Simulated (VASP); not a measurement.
# Al12Si in VASP: notebook

The runs below take Al12Si through relaxation of the atoms, single point, with PBE.

All numbers are computed with VASP 6.6.1; they aren't measurements. Logs are shortened: lines on timing, memory, paths and dates and some standing lists are left out, and cuts for length are marked.

### 1 The cell of the first run

The cell holds a slab with vacuum, 13 atoms: a = 5.714 Å, b = 5.714 Å, c = 19.675 Å, α = 90.00°, β = 90.00°, γ = 90.00°.

### 2 Relaxation of the atoms, PBE

INCAR

```
SYSTEM = Al12Si
ALGO = Normal ; DIPOL = 0.5 0.5 0.323
EDIFF = 1E-6 ; EDIFFG = -0.025
ENCUT = 520 ; GGA = PE
IBRION = 2 ; IDIPOL = 3
ISIF = 2 ; ISMEAR = 0
LASPH = .TRUE. ; LCHARG = .FALSE.
LDIPOL = .TRUE. ; LREAL = .FALSE.
LWAVE = .FALSE. ; NELM = 100
NSW = 36 ; PREC = Accurate
SIGMA = 0.1
```

KPOINTS

```
k-points
0
G
  5 5 1
  0 0 0
```

POSCAR

```
Al12Si
1.0
    5.7143028096      0.0000000000      0.0000000000
    0.0000000000      5.7143028096      0.0000000000
    0.0000000000      0.0000000000     19.6750228547
Al Si
12 1
Selective dynamics
Direct
    0.2500000000      0.2500000000      0.2033034487  F F F
    0.2500000000      0.7500000000      0.2033034487  F F F
    0.7500000000      0.2500000000      0.2033034487  F F F
    0.7500000000      0.7500000000      0.2033034487  F F F
    0.0000000000      0.0000000000      0.3092772455  F F F
    0.0000000000      0.5000000000      0.3092772455  F F F
    0.5000000000      0.0000000000      0.3092772455  F F F
    0.5000000000      0.5000000000      0.3092772455  F F F
    0.2500000000      0.2500000000      0.4155025849  F F F
    0.2500000000      0.7500000000      0.4155025849  F F F
    0.7500000000      0.2500000000      0.4155025849  F F F
    0.7500000000      0.7500000000      0.4155025849  F F F
    0.5000000000      0.5000000000      0.4843933480  F F T
```

Potentials or basis: VASP PAW PBE potentials, release 64 (Al, Si).

Started as:

```bash
$ cat potpaw_PBE.64/Al/POTCAR potpaw_PBE.64/Si/POTCAR > POTCAR
$ mpirun -np 1 vasp_std > vasp.out
```

OUTCAR:

```text
SYSTEM = Al12Si
   EDIFF = 1E-6
   EDIFFG = -0.025
   ENCUT = 520
   GGA = PE
   IBRION = 2
   ISIF = 2
   ISMEAR = 0
   LASPH = .TRUE.
   LREAL = .FALSE.
   NELM = 100
   NSW = 36
   PREC = Accurate

 ion  position               nearest neighbor table
   1  0.250  0.250  0.203-   2 2.86   3 2.86   2 2.86   3 2.86   7 2.90   8 2.90   5 2.90   6 2.90

   2  0.250  0.750  0.203-   1 2.86   4 2.86   1 2.86   4 2.86   7 2.90   8 2.90   5 2.90   6 2.90

   3  0.750  0.250  0.203-   1 2.86   4 2.86   4 2.86   1 2.86   7 2.90   8 2.90   5 2.90   6 2.90
[... 4 lines left out ...]
                            11 2.91  12 2.91   9 2.91  10 2.91
   6  0.000  0.500  0.309-   5 2.86   8 2.86   5 2.86   8 2.86   1 2.90   2 2.90   3 2.90   4 2.90
                            11 2.91  12 2.91   9 2.91  10 2.91
   7  0.500  0.000  0.309-   5 2.86   8 2.86   8 2.86   5 2.86   1 2.90   2 2.90   3 2.90   4 2.90
                            11 2.91  12 2.91   9 2.91  10 2.91
   8  0.500  0.500  0.309-   6 2.86   7 2.86   7 2.86   6 2.86   1 2.90   2 2.90   3 2.90   4 2.90
                            11 2.91  12 2.91   9 2.91  10 2.91
   9  0.250  0.250  0.416-  13 2.43  11 2.86  10 2.86  10 2.86  11 2.86   6 2.91   7 2.91   8 2.91
                             5 2.91
  10  0.250  0.750  0.416-  13 2.43  12 2.86   9 2.86   9 2.86  12 2.86   6 2.91   7 2.91   8 2.91
                             5 2.91
  11  0.750  0.250  0.416-  13 2.43  12 2.86   9 2.86  12 2.86   9 2.86   6 2.91   7 2.91   8 2.91
                             5 2.91
  12  0.750  0.750  0.416-  13 2.43  11 2.86  10 2.86  11 2.86  10 2.86   6 2.91   7 2.91   8 2.91
                             5 2.91
  13  0.500  0.500  0.484-   9 2.43  10 2.43  11 2.43  12 2.43

  LATTYP: Found a simple tetragonal cell.
 ALAT       =     5.7143028096
 C/A-ratio  =     3.4431186989

  Lattice vectors:

 A1 = (   5.7143028096,   0.0000000000,   0.0000000000)
 A2 = (   0.0000000000,   5.7143028096,   0.0000000000)
 A3 = (   0.0000000000,   0.0000000000,  19.6750228547)

Analysis of symmetry for initial positions (statically):
=====================================================================
 Subroutine PRICEL returns:
 Original cell was already a primitive cell.

 Routine SETGRP: Setting up the symmetry group for a
 simple tetragonal supercell.

 Subroutine GETGRP returns: Found  8 space group operations
 (whereof  8 operations were pure point group operations)
 out of a pool of 16 trial point group operations.

The static configuration has the point symmetry C_4v.

Analysis of symmetry for dynamics (positions and initial velocities):
=====================================================================
 Subroutine PRICEL returns:
 Original cell was already a primitive cell.

[... 142 lines left out ...]
   IMIX   =      4    mixing-type and parameters
     AMIX     =   0.40;   BMIX     =  1.00
     AMIX_MAG =   1.60;   BMIX_MAG =  1.00
  volume/ion in A,a.u.               =      49.42       333.50
  Fermi-wavevector in a.u.,A,eV,Ry     =   0.648855  1.226158  5.728225  0.421013
  Thomas-Fermi vector in A             =   1.717622
   LORBIT       =      0    0 simple, 1 ext, 2 COOP (PROOUT), +10 PAW based schemes
   GGA     = PE    functional components
   LHFCALC =     F    Hartree Fock is set to
   AEXX    =    0.0000 exact exchange contribution
   IVDW    =     0    specifies the selected vdW correction
   LEPSILON=     F    determine dielectric tensor
   LRPA    =     F    only Hartree local field effects (RPA)
 conjugate gradient relaxation of ions
 non-spin polarized calculation
 Gauss-broadening in eV      SIGMA  =   0.10
  energy-cutoff  :      520.00
  volume of cell :      642.45
 maximum number of plane-waves:     17320
   NGX = 21   NGY = 21   NGZ = 73

 dipolmoment           0.000000      0.000000     -0.165271 electrons x Angstroem

--------------------------------------- Ionic step        1  -------------------------------------------

 number of electron      39.9999999 magnetization

 Free energy of the ion-electron system (eV)
  ---------------------------------------------------
  ext. energy  EPLUGINS =         0.00000000
  ---------------------------------------------------
  free energy    TOTEN  =       -46.05069321 eV

  energy without entropy =      -46.02694780  energy(sigma->0) =      -46.03882051

------------------------ aborting loop because EDIFF is reached ----------------------------------------

  FORCE on cell =-STRESS in cart. coord.  units (eV):
  Direction    XX          YY          ZZ          XY          YZ          ZX
  --------------------------------------------------------------------------------------
  -------------------------------------------------------------------------------------
  Total       -5.5545175     -5.5545175      3.5103333      0.0000000     -0.0000000      0.0000000
  in kB      -13.8520859    -13.8520859      8.7542146      0.0000000     -0.0000000      0.0000000
  external PRESSURE =      -6.3166524 kB  Pullay stress =       0.0000000 kB
[... 81 lines left out ...]
--------------------------------------- Ionic step        3  -------------------------------------------

 number of electron      39.9999999 magnetization

 dipolmoment           0.000000      0.000000      0.076245 electrons x Angstroem

 Free energy of the ion-electron system (eV)
  ---------------------------------------------------
  ext. energy  EPLUGINS =         0.00000000
  ---------------------------------------------------
  free energy    TOTEN  =       -46.31128510 eV

  energy without entropy =      -46.29628148  energy(sigma->0) =      -46.30378329

 E-fermi :  -0.2390     XC(G=0):  -4.4993

 val. band max:       -0.3111452358   @ k =   0.4000   0.0000   0.0000
 cond. band min:      -0.2188406124   @ k =   0.2000   0.0000   0.0000
 fundamental gap:      0.0923046234
 Fermi energy:        -0.2390135127

 k-point     1 :       0.0000    0.0000    0.0000
  band No.  band energies     occupation
      1     -10.6123      2.00000
      2      -9.1009      2.00000
      3      -7.2078      2.00000
      4      -6.1431      2.00000
      5      -6.1431      2.00000
      6      -5.9522      2.00000
[... 169 lines left out ...]
     26       1.8967      0.00000
     27       1.9276      0.00000

------------------------ aborting loop because EDIFF is reached ----------------------------------------

 vacuum level on the upper side and lower side of the slab       (xc-potential included)         0.054        -0.362

  FORCE on cell =-STRESS in cart. coord.  units (eV):
  Direction    XX          YY          ZZ          XY          YZ          ZX
  --------------------------------------------------------------------------------------
  -------------------------------------------------------------------------------------
  Total       -7.9881190     -7.9881190      0.4303278      0.0000000     -0.0000000      0.0000000
  in kB      -19.9211021    -19.9211021      1.0731694      0.0000000     -0.0000000      0.0000000
  external PRESSURE =     -12.9230116 kB  Pullay stress =       0.0000000 kB
[... 28 lines left out ...]
  FREE ENERGIE OF THE ION-ELECTRON SYSTEM (eV)
  ---------------------------------------------------
  free  energy   TOTEN  =       -46.3112850965 eV

  energy  without entropy=      -46.2962814814  energy(sigma->0) =      -46.30378329

 reached required accuracy - stopping structural energy minimisation

 vacuum level on the upper side and lower side of the slab         4.359         3.944
```

CONTCAR:

```text
Al12Si
   1.00000000000000
     5.7143028096000004    0.0000000000000000    0.0000000000000000
     0.0000000000000000    5.7143028096000004    0.0000000000000000
     0.0000000000000000    0.0000000000000000   19.6750228546999999
  Al              Si
    12     1
Selective dynamics
Direct
[... 16 lines left out ...]
  0.00000000E+00  0.00000000E+00  0.00000000E+00
  0.00000000E+00  0.00000000E+00  0.00000000E+00
  0.00000000E+00  0.00000000E+00  0.00000000E+00
  0.00000000E+00  0.00000000E+00  0.00000000E+00
  0.00000000E+00  0.00000000E+00  0.00000000E+00
  0.00000000E+00  0.00000000E+00  0.00000000E+00
  0.00000000E+00  0.00000000E+00  0.00000000E+00
  0.00000000E+00  0.00000000E+00  0.00000000E+00
  0.00000000E+00  0.00000000E+00  0.00000000E+00
  0.00000000E+00  0.00000000E+00  0.00000000E+00
  0.00000000E+00  0.00000000E+00  0.00000000E+00
```

Wall time 11 min (1 thread of Intel Xeon 8481C, shared host); peak memory 0.65 GiB.

Results:

```
Free energy               : -46.3113 eV
Energy gained by relaxing : 20.0 meV/atom
Ionic steps               : 3
Band gap on the k mesh    : zero (bands 20 and 21 overlap by 0.60 eV)
```

Step by step:
```
step  energy change (eV)  largest force on free atoms (eV/Å)  pressure (GPa)
   1              0.0000                              1.8597           -0.63
   2             -0.1403                              1.2649           -0.87
   3             -0.2606                              0.0167           -1.29
```

Final structure:
```yaml
crystal:
  lattice:
    - [5.71430, 0.00000, 0.00000]
    - [0.00000, 5.71430, 0.00000]
    - [0.00000, 0.00000, 19.67502]
  atoms:
    - { symbol: Al, position: [0.25000, 0.25000, 0.20330] }
    - { symbol: Al, position: [0.25000, 0.75000, 0.20330] }
    - { symbol: Al, position: [0.75000, 0.25000, 0.20330] }
    - { symbol: Al, position: [0.75000, 0.75000, 0.20330] }
    - { symbol: Al, position: [0.00000, 0.00000, 0.30928] }
    - { symbol: Al, position: [0.00000, 0.50000, 0.30928] }
    - { symbol: Al, position: [0.50000, 0.00000, 0.30928] }
    - { symbol: Al, position: [0.50000, 0.50000, 0.30928] }
    - { symbol: Al, position: [0.25000, 0.25000, 0.41550] }
    - { symbol: Al, position: [0.25000, 0.75000, 0.41550] }
    - { symbol: Al, position: [0.75000, 0.25000, 0.41550] }
    - { symbol: Al, position: [0.75000, 0.75000, 0.41550] }
    - { symbol: Si, position: [0.50000, 0.50000, 0.49865] }
```

Levels at points of the mesh, in eV from the Fermi level:
| k point | band 16 | band 17 | band 18 | band 19 | band 20 | band 21 | band 22 | band 23 | band 24 | band 25 |
| --- | --- | --- | --- | --- | --- | --- | --- | --- | --- | --- |
| (0.00, 0.00, 0.00) | -1.78 | -1.31 | -0.87 | -0.82 | -0.40 | -0.29 | -0.29 | -0.25 | 0.83 | 0.83 |

### 3 Single point, PBE

INCAR

```
  PREC = Accurate
  ENCUT = 400
  EDIFF = 1E-6
  ISMEAR = -5
  SIGMA = 0.1
  LREAL = F
  LASPH = T
  NELM = 120
  ALGO = Normal
  ISIF = 2
  LWAVE = F
  LCHARG = T
  LDIPOL = T
  IDIPOL = 3
  DIPOL = 0.5 0.5 0.327
  GGA = PE
  LELF = T
  LVHAR = T
  LVACPOTAV = T
  NBANDS = 32
  GGA_COMPAT = F
  NELMDL = -8
```

KPOINTS

```
Automatic mesh
0
Gamma
  5 5 1
```

POSCAR

```
Al12Si
1.0
    5.7143028096      0.0000000000      0.0000000000
    0.0000000000      5.7143028096      0.0000000000
    0.0000000000      0.0000000000     19.6750228547
Al Si
12 1
Direct
    0.2500000000      0.2500000000      0.2033034487
    0.2500000000      0.7500000000      0.2033034487
    0.7500000000      0.2500000000      0.2033034487
    0.7500000000      0.7500000000      0.2033034487
    0.0000000000      0.0000000000      0.3092772455
    0.0000000000      0.5000000000      0.3092772455
    0.5000000000      0.0000000000      0.3092772455
    0.5000000000      0.5000000000      0.3092772455
    0.2500000000      0.2500000000      0.4155025849
    0.2500000000      0.7500000000      0.4155025849
    0.7500000000      0.2500000000      0.4155025849
    0.7500000000      0.7500000000      0.4155025849
    0.2500000000      0.2500000000      0.5339353159
```

Potentials or basis: VASP PAW PBE potentials, release 64 (Al, Si).

Started as:

```bash
$ cat potpaw_PBE.64/Al/POTCAR potpaw_PBE.64/Si/POTCAR > POTCAR
$ mpirun -np 1 vasp_std > vasp.out
```

OUTCAR:

```text
PREC = Accurate
   ENCUT = 400
   EDIFF = 1E-6
   ISMEAR = -5
   LREAL = F
   LASPH = T
   NELM = 120
   ISIF = 2
   GGA = PE
   NELMDL = -8

 ion  position               nearest neighbor table
   1  0.250  0.250  0.203-   2 2.86   3 2.86   2 2.86   3 2.86   7 2.90   8 2.90   5 2.90   6 2.90

   2  0.250  0.750  0.203-   1 2.86   4 2.86   1 2.86   4 2.86   7 2.90   8 2.90   5 2.90   6 2.90

[... 447 lines left out ...]
  energy-cutoff  :      400.00
  volume of cell :      642.45
      direct lattice vectors                 reciprocal lattice vectors
     5.714302810  0.000000000  0.000000000     0.174999476  0.000000000  0.000000000
     0.000000000  5.714302810  0.000000000     0.000000000  0.174999476  0.000000000
     0.000000000  0.000000000 19.675022855     0.000000000  0.000000000  0.050825862

 POSITION                                       TOTAL-FORCE (eV/Angst)
 -----------------------------------------------------------------------------------
      1.42858      1.42858      4.00000         0.000000      0.000000     -0.067531
      1.42858      4.28573      4.00000        -0.000000      0.000000     -0.034776
      4.28573      1.42858      4.00000         0.000000      0.000000     -0.034776
      4.28573      4.28573      4.00000         0.000000      0.000000      0.062659
      0.00000      0.00000      6.08504         0.062652      0.062652      0.066038
      0.00000      2.85715      6.08504         0.062652     -0.062652      0.066038
      2.85715      0.00000      6.08504        -0.062652      0.062652      0.066038
      2.85715      2.85715      6.08504        -0.062652     -0.062652      0.066038
      1.42858      1.42858      8.17502         0.000000      0.000000     -1.092912
      1.42858      4.28573      8.17502        -0.000000     -0.000000      0.428574
      4.28573      1.42858      8.17502         0.000000      0.000000      0.428574
      4.28573      4.28573      8.17502        -0.000000      0.000000      0.033960
      1.42858      1.42858     10.50519        -0.000000      0.000000      0.012075
 -----------------------------------------------------------------------------------
    total drift:                               -0.000000     -0.000000      0.000044

  FREE ENERGIE OF THE ION-ELECTRON SYSTEM (eV)
  ---------------------------------------------------
  free  energy   TOTEN  =       -44.6974099036 eV

  energy  without entropy=      -44.6974099036  energy(sigma->0) =      -44.69740990

 vacuum level on the upper side and lower side of the slab         4.482         4.093
```

OSZICAR:

```text
N       E                     dE             d eps       ncg     rms          rms(c)
DAV:   1     0.113340351309E+03    0.11334E+03   -0.10594E+04   384   0.722E+02
DAV:   2    -0.379363103301E+02   -0.15128E+03   -0.14638E+03   520   0.133E+02
DAV:   3    -0.461066772374E+02   -0.81704E+01   -0.79312E+01   480   0.308E+01
[... 20 lines left out ...]
DAV:  24    -0.446973872846E+02   -0.27389E-04   -0.17922E-06   392   0.329E-03    0.121E-03
DAV:  25    -0.446974023668E+02   -0.15082E-04   -0.18579E-06   392   0.291E-03    0.768E-04
DAV:  26    -0.446974065384E+02   -0.41716E-05   -0.29622E-07   336   0.165E-03    0.455E-04
DAV:  27    -0.446974094516E+02   -0.29132E-05   -0.21143E-07   320   0.130E-03    0.237E-04
DAV:  28    -0.446974099036E+02   -0.45193E-06   -0.50263E-08   304   0.818E-04
   1 F= -.44697410E+02 E0= -.44697410E+02  d E =0.000000E+00
```

stdout:

```text
POSCAR found type information on POSCAR AlSi
 POSCAR found :  2 types and      13 ions
 scaLAPACK will be used
 LDA part: xc-table for (Slater+PW92), standard interpolation
 POSCAR, INCAR and KPOINTS ok, starting setup
 FFT: planning ... GRIDC
[... 28 lines left out ...]
|                                                                             |
|     Tetrahedron method does not include variations of the Fermi             |
|     occupations, so forces and stress will be inaccurate. We suggest        |
|     using a different smearing scheme ISMEAR = 1 or 2 for metals in         |
|     relaxations.                                                            |
|                                                                             |
 -----------------------------------------------------------------------------
```

It took 2.7 min on 1 thread of Intel Xeon 8481C, shared host; peak memory 0.47 GiB.

Results:

| Item | Value |
| --- | --- |
| Free energy | -44.6974 eV |
| Largest force | 1.093 eV/Å |
| Band gap on the k mesh | zero (bands 20 and 21 overlap by 0.85 eV) |

Forces on the atoms (eV/Å):
```
Al   0.000  0.000 -0.068
Al   0.000  0.000 -0.035
Al   0.000  0.000 -0.035
Al   0.000  0.000  0.063
Al   0.063  0.063  0.066
Al   0.063 -0.063  0.066
Al  -0.063  0.063  0.066
Al  -0.063 -0.063  0.066
Al   0.000  0.000 -1.093
Al   0.000  0.000  0.429
Al   0.000  0.000  0.429
Al   0.000  0.000  0.034
Si   0.000  0.000  0.012
```

Caveat: tetrahedron occupations give inexact forces and stress in metals.

The gap in the log of VASP goes by the Fermi energy; the results here count the filled bands.